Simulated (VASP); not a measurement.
# Be (P6_3/mmc) in VASP: relaxation of cell and atoms with PBEsol

Aim: the relaxation of cell and atoms of Be with PBEsol.

All numbers are computed with VASP 6.6.1; they aren't measurements. Logs are shortened: lines on timing, memory, paths and dates and some standing lists are left out, and cuts for length are marked.

**1. The cell of the first run**

The structure is hexagonal, space group P6_3/mmc (No. 194). The conventional cell has a = 2.152 Å, b = 2.152 Å, c = 3.408 Å, α = 90.00°, β = 90.00°, γ = 120.00°. Be (site symmetry -6m2) has 12 Be at 2.11 to 2.15 Å within 2.8 Å.

**2. Relaxation of cell and atoms, PBEsol, target pressure 21.2 GPa, at which the enthalpy is minimised**

Input file INCAR:

```
PREC = Accurate
ENCUT = 600
EDIFF = 1E-6
ISMEAR = -1
SIGMA = 0.1
LREAL = F
LASPH = T
NELM = 100
ALGO = Normal
ISIF = 3
LWAVE = F
LCHARG = F
GGA = PS
IBRION = 2
NSW = 80
EDIFFG = -0.002
PSTRESS = 212.0
```

Input file KPOINTS:

```
Automatic mesh
0
Gamma
  24 24 12
```

Input file POSCAR:

```
Be
1.0
    2.1519217805      0.0000000000      0.0000000000
   -1.0759608903      1.8636189289      0.0000000000
    0.0000000000      0.0000000000      3.4084818800
Be
2
Direct
    0.3333333333      0.6666666667      0.2500000000
    0.6666666667      0.3333333333      0.7500000000
```

Potentials or basis: VASP PAW PBE potentials, release 64 (Be).

Started as:

```bash
$ cat potpaw_PBE.64/Be/POTCAR > POTCAR
$ mpirun -np 1 vasp_std > vasp.out
```

OUTCAR:

```text
PREC = Accurate
   ENCUT = 600
   EDIFF = 1E-6
   ISMEAR = -1
   LREAL = F
   LASPH = T
   NELM = 100
   ISIF = 3
   GGA = PS
   IBRION = 2
   NSW = 80
   EDIFFG = -0.002
   PSTRESS = 212.0

 ion  position               nearest neighbor table
   1  0.333  0.667  0.250-   2 2.11   2 2.11   2 2.11   2 2.11   2 2.11   2 2.11
   2  0.667  0.333  0.750-   1 2.11   1 2.11   1 2.11   1 2.11   1 2.11   1 2.11

  LATTYP: Found a hexagonal cell.
 ALAT       =     2.1519217805
 C/A-ratio  =     1.5839246161

  Lattice vectors:

 A1 = (   2.1519217805,   0.0000000000,   0.0000000000)
 A2 = (  -1.0759608903,   1.8636189289,   0.0000000000)
 A3 = (   0.0000000000,   0.0000000000,   3.4084818800)

Analysis of symmetry for initial positions (statically):
=====================================================================
 Subroutine PRICEL returns:
 Original cell was already a primitive cell.

 Routine SETGRP: Setting up the symmetry group for a
 hexagonal supercell.

 Subroutine GETGRP returns: Found 24 space group operations
 (whereof 12 operations were pure point group operations)
 out of a pool of 24 trial point group operations.

The static configuration has the point symmetry D_3d.
 The point group associated with its full space group is D_6h.

Analysis of symmetry for dynamics (positions and initial velocities):
=====================================================================
 Subroutine PRICEL returns:
 Original cell was already a primitive cell.

 Routine SETGRP: Setting up the symmetry group for a
 hexagonal supercell.

 Subroutine GETGRP returns: Found 24 space group operations
 (whereof 12 operations were pure point group operations)
 out of a pool of 24 trial point group operations.

The dynamic configuration has the point symmetry D_3d.
 The point group associated with its full space group is D_6h.

 Subroutine INISYM returns: Found 24 space group operations
 (whereof 12 operations are pure point group operations),
 and found     1 'primitive' translations

----------------------------------------------------------------------------------------

                                     Primitive cell

  volume of cell :      13.6692

  direct lattice vectors                    reciprocal lattice vectors
     2.151921780  0.000000000  0.000000000     0.464700906  0.268295193  0.000000000
    -1.075960890  1.863618929  0.000000000     0.000000000  0.536590386  0.000000000
     0.000000000  0.000000000  3.408481880     0.000000000  0.000000000  0.293385746

  length of vectors
     2.151921780  2.151921781  3.408481880     0.536590386  0.536590386  0.293385746

  position of ions in fractional coordinates (direct lattice)
     0.333333333  0.666666667  0.250000000
     0.666666667  0.333333333  0.750000000

  ion indices of the primitive-cell ions
   primitive index   ion index
                 1           1
                 2           2

----------------------------------------------------------------------------------------

 KPOINTS: Automatic mesh

Automatic generation of k-mesh.
 Grid dimensions read from file:
 generate k-points for:   24   24   12

 Generating k-lattice:

  Cartesian coordinates                     Fractional coordinates (reciprocal lattice)
     0.019362538  0.011178966  0.000000000     0.041666667  0.000000000  0.000000000
     0.000000000  0.022357933  0.000000000     0.000000000  0.041666667  0.000000000
     0.000000000  0.000000000  0.024448812     0.000000000  0.000000000  0.083333333

  Length of vectors
     0.022357933  0.022357933  0.024448812

  Shift w.r.t. Gamma in fractional coordinates (k-lattice)
     0.000000000  0.000000000  0.000000000

 Subroutine IBZKPT returns following result:
 ===========================================

 Found    427 irreducible k-points:

 Following reciprocal coordinates:
            Coordinates               Weight
  0.000000  0.000000  0.000000      1.000000
  0.041667  0.000000  0.000000      6.000000
  0.083333  0.000000  0.000000      6.000000
  0.125000  0.000000  0.000000      6.000000
  0.166667  0.000000  0.000000      6.000000
  0.208333  0.000000  0.000000      6.000000
[... 16 lines left out ...]
  0.416667  0.041667  0.000000     12.000000
  0.458333  0.041667  0.000000     12.000000
 [... further k-points ...]
   k-points           NKPTS =    427   k-points in BZ     NKDIM =    427   number of bands    NBANDS=      6
   number of dos      NEDOS =    301   number of ions     NIONS =      2
   total plane-waves  NPLWV =   9072
   dimension x,y,z NGX =    18 NGY =   18 NGZ =   28
   dimension x,y,z NGXF=    36 NGYF=   36 NGZF=   56
   ions per type =               2
   NGX,Y,Z   is equivalent  to a cutoff of  13.91, 13.91, 13.66 a.u.
   NGXF,Y,Z  is equivalent  to a cutoff of  27.81, 27.81, 27.31 a.u.
 SYSTEM =  unknown system
   PREC   = accura    normal or accurate (medium, high low for compatibility)
   ISTART =      0    job   : 0-new  1-cont  2-samecut
   ICHARG =      2    charge: 1-file 2-atom 10-const
   ISPIN  =      1    spin polarized calculation?
   LNONCOLLINEAR =      F non collinear calculations
   LSORBIT =      F    spin-orbit coupling
   LASPH  =      T    aspherical Exc in radial PAW
   ENCUT  =  600.0 eV  44.10 Ry    6.64 a.u.   4.30  4.30  6.81*2*pi/ulx,y,z
   NELM   =    100;   NELMIN=  2; NELMDL= -5     # of ELM steps
   EDIFF  = 0.1E-05   stopping-criterion for ELM
   LREAL  =      F    real-space projection
   EDIFFG = -.2E-02   stopping-criterion for IOM
   NSW    =     80    number of steps for IOM
   IBRION =      2    ionic relax: 0-MD 1-quasi-New 2-CG
   NFREE  =      1    steps in history (QN), initial steepest desc. (CG)
   ISIF   =      3    stress and relaxation
   ISYM   =      2    0-nonsym 1-usesym 2-fastsym
   POTIM  = 0.5000    time-step for ionic-motion
   TEBEG  =    0.0;   TEEND  =   0.0 temperature during run
   PSTRESS=  212.0 pullay stress
   NELECT =       4.0000    total number of electrons
   NUPDOWN=      -1.0000    fix difference up-down
   EMIN   =  10.00;   EMAX   =-10.00  energy-range for DOS
   EFERMI =   0.00;   METHOD = LEGACY
   ISMEAR =    -1;   SIGMA  =   0.10  broadening in eV -4-tet -1-fermi 0-gaus
   EFERMI_NEDOS =   21; number of points for ismear=-14 and -15
   IALGO  =     38    algorithm
   IMIX   =      4    mixing-type and parameters
     AMIX     =   0.40;   BMIX     =  1.00
     AMIX_MAG =   1.60;   BMIX_MAG =  1.00
  volume/ion in A,a.u.               =       6.83        46.12
  Fermi-wavevector in a.u.,A,eV,Ry     =   1.086876  2.053898 16.072552  1.181299
  Thomas-Fermi vector in A             =   2.223023
   LORBIT       =      0    0 simple, 1 ext, 2 COOP (PROOUT), +10 PAW based schemes
   GGA     = PS    functional components
   LHFCALC =     F    Hartree Fock is set to
   AEXX    =    0.0000 exact exchange contribution
   IVDW    =     0    specifies the selected vdW correction
   LEPSILON=     F    determine dielectric tensor
   LRPA    =     F    only Hartree local field effects (RPA)
 conjugate gradient relaxation of ions
 non-spin polarized calculation
  energy-cutoff  :      600.00
  volume of cell :       13.67
 maximum number of plane-waves:       482
 NGX is ok and might be reduce to    18

--------------------------------------- Ionic step        1  -------------------------------------------

 number of electron       4.0000000 magnetization

 Free energy of the ion-electron system (eV)
  ---------------------------------------------------
  ext. energy  EPLUGINS =         0.00000000
  ---------------------------------------------------
  free energy    TOTEN  =        -7.87113481 eV

  energy without entropy =       -7.86576449  energy(sigma->0) =       -7.86844965

------------------------ aborting loop because EDIFF is reached ----------------------------------------

  FORCE on cell =-STRESS in cart. coord.  units (eV):
  Direction    XX          YY          ZZ          XY          YZ          ZX
  --------------------------------------------------------------------------------------
  -------------------------------------------------------------------------------------
  Total        1.8558871      1.8558871      1.8682976     -0.0000000     -0.0000000      0.0000000
  in kB      217.5291903    217.5291903    218.9838343     -0.0000000     -0.0000000      0.0000000
  external PRESSURE =       6.0140716 kB  Pullay stress =     212.0000000 kB
[... 61 lines left out ...]
  enthalpy is  TOTEN    =        -6.0624969608 eV   P V=        1.8154378595

--------------------------------------- Ionic step        3  -------------------------------------------

 number of electron       4.0000000 magnetization

 Free energy of the ion-electron system (eV)
  ---------------------------------------------------
  ext. energy  EPLUGINS =         0.00000000
  ---------------------------------------------------
  free energy    TOTEN  =        -7.87687353 eV

  energy without entropy =       -7.87149453  energy(sigma->0) =       -7.87418403

 E-fermi :   8.2232     XC(G=0): -11.0857

 val. band max:        8.2032906812   @ k =   0.2917   0.2917   0.0000
 cond. band min:       8.2354896252   @ k =   0.2917   0.2917   0.0000
 fundamental gap:      0.0321989440
 Fermi energy:         8.2232217792

 k-point     1 :       0.0000    0.0000    0.0000
  band No.  band energies     occupation
      1      -3.8918      2.00000
      2       3.1749      2.00000
      3       9.7827      0.00000
      4      26.2450      0.00000
      5      26.2450      0.00000
      6      29.3519      0.00000

 k-point     2 :       0.0417    0.0000    0.0000
  band No.  band energies     occupation
      1      -3.8395      2.00000
      2       3.2475      2.00000
      3       9.7911      0.00000
      4      25.7620      0.00000
      5      25.8506      0.00000
      6      29.3735      0.00000
[... 190 lines left out ...]
 k-point    24 :       0.4583    0.0417    0.0000
  band No.  band energies     occupation
      1       2.5838      2.00000
      2       5.1974      2.00000
      3      12.0477      0.00000
      4      15.5117      0.00000
      5      15.8649      0.00000
      6      17.5895      0.00000

 [... further k-points ...]

------------------------ aborting loop because EDIFF is reached ----------------------------------------

  FORCE on cell =-STRESS in cart. coord.  units (eV):
  Direction    XX          YY          ZZ          XY          YZ          ZX
  --------------------------------------------------------------------------------------
  -------------------------------------------------------------------------------------
  Total        1.8155033      1.8155033      1.8125842     -0.0000000      0.0000000      0.0000000
  in kB      212.1320110    212.1320110    211.7909302     -0.0000000      0.0000000      0.0000000
  external PRESSURE =       0.0183174 kB  Pullay stress =     212.0000000 kB
[... 17 lines left out ...]
  FREE ENERGIE OF THE ION-ELECTRON SYSTEM (eV)
  ---------------------------------------------------
  free  energy   TOTEN  =        -7.8768735308 eV

  energy  without entropy=       -7.8714945266  energy(sigma->0) =       -7.87418403

  enthalpy is  TOTEN    =        -6.0625000156 eV   P V=        1.8143735151

 reached required accuracy - stopping structural energy minimisation
```

Run time: 61 s. Hardware: 1 thread of Oxide Virtual Turin-like, shared host; peak memory 0.12 GiB.

What came out:

```
Free energy                                                : -7.8769 eV
Relaxed volume                                             : 6.86 Å³/atom
Relaxed cell                                               : a = 2.154 Å, b = 2.154 Å, c = 3.413 Å, α = 90.00°, β = 90.00°, γ = 120.00°
Space group after relaxing (to 0.1 Å)                      : P6_3/mmc (No. 194)
Energy change on relaxing (the run minimises the enthalpy) : -2.9 meV/atom
Ionic steps                                                : 3
Pressure after relaxing                                    : 21.2 GPa
Band gap on the k mesh                                     : zero (bands 2 and 3 overlap by 2.22 eV)
```

The path:
```
step  energy change (eV)  largest force (eV/Å)  pressure (GPa)  volume (Å³)
   1              0.0000                0.0000           21.80        13.67
   2             -0.0068                0.0000           21.09        13.72
   3             -0.0057                0.0000           21.20        13.71
```

Final structure:
```
CELL_PARAMETERS angstrom
2.15398 0.00000 0.00000
-1.07699 1.86540 0.00000
0.00000 0.00000 3.41261
ATOMIC_POSITIONS crystal
Be 0.33333 0.66667 0.25000
Be 0.66667 0.33333 0.75000
```

Levels at points of the mesh, in eV from the Fermi level:
| k point | band 1 | band 2 | band 3 | band 4 | band 5 | band 6 |
| --- | --- | --- | --- | --- | --- | --- |
| (0.00, 0.00, 0.00) | -12.12 | -5.05 | 1.56 | 18.02 | 18.02 | 21.13 |
| (0.50, 0.00, 0.00) | -5.54 | -3.23 | 3.98 | 7.00 | 7.71 | 10.57 |
| (0.00, 0.00, 0.50) | -9.87 | -9.87 | 11.77 | 11.77 | 19.86 | 19.86 |
| (0.50, 0.00, 0.50) | -4.06 | -4.06 | 2.10 | 2.10 | 13.44 | 13.44 |

Caveat: the cell is relaxed towards a set pressure, so the run minimises the enthalpy, not the energy; the PAW data sets were made with another functional, which shifts forces and pressure a little.

The gap in the log of VASP goes by the Fermi energy; the results here count the filled bands.